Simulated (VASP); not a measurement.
Crystal: BP2.

```
CELL_PARAMETERS angstrom
3.23248 0.00000 0.00000
0.00000 3.23248 0.00000
0.00000 0.00000 4.79305
ATOMIC_POSITIONS crystal
B 0.00000 0.00000 0.50000
P 0.50000 0.00000 0.77776
P 0.00000 0.50000 0.22224
```

The cell was generated, and may not be a known phase.

```yaml
Program: VASP 6.6.1
Task: relaxation of cell and atoms
Functional: PBE
Potentials_or_basis: VASP PAW PBE potentials, release 64 (B, P)
Cutoff: 500 eV
k_mesh: 6 × 6 × 4
Occupations: gaussian, width 0.2 eV
Spin: no spin polarisation
```

At the start: pressure -15.6 GPa; volume 16.69 Å³/atom.

**Question.** Where does the relaxation end?

**Answer.** Over 5 steps the energy falls by 232.0 meV/atom and the volume is 14.11 Å³/atom (-15.5 %); space group P-4m2 (No. 115, to 0.1 Å) before and after.

The path:
| step | energy change (eV) | largest force (eV/Å) | pressure (GPa) | volume (Å³) |
| --- | --- | --- | --- | --- |
| 1 | 0.0000 | 2.2189 | -15.61 | 50.08 |
| 2 | -0.5341 | 1.4115 | 12.69 | 39.13 |
| 3 | -0.6936 | 0.1396 | 0.18 | 42.21 |
| 4 | -0.6938 | 0.0746 | 0.68 | 42.07 |
| 5 | -0.6960 | 0.0052 | 0.21 | 42.34 |

Final structure:
```
B P
1.0
     3.11275    0.00000    0.00000
     0.00000    3.11275    0.00000
     0.00000    0.00000    4.37010
B P
1 2
Direct
  0.00000 0.00000 0.50000
  0.50000 0.00000 0.76169
  0.00000 0.50000 0.23831
```

Caveat: the volume moved by over 15 % at a fixed basis, so the end points are rough; an odd number of electrons without spin polarisation forces a metal; a magnetic or distorted state may lie lower.

Run time: the PBE cell relaxation behind this (3 atoms in its input) took 36 s of wall time on one MPI rank of Intel Xeon 8481C. The command was `mpirun -np 1 vasp_std > vasp.out`. The host was shared with other jobs, which can slow a run.
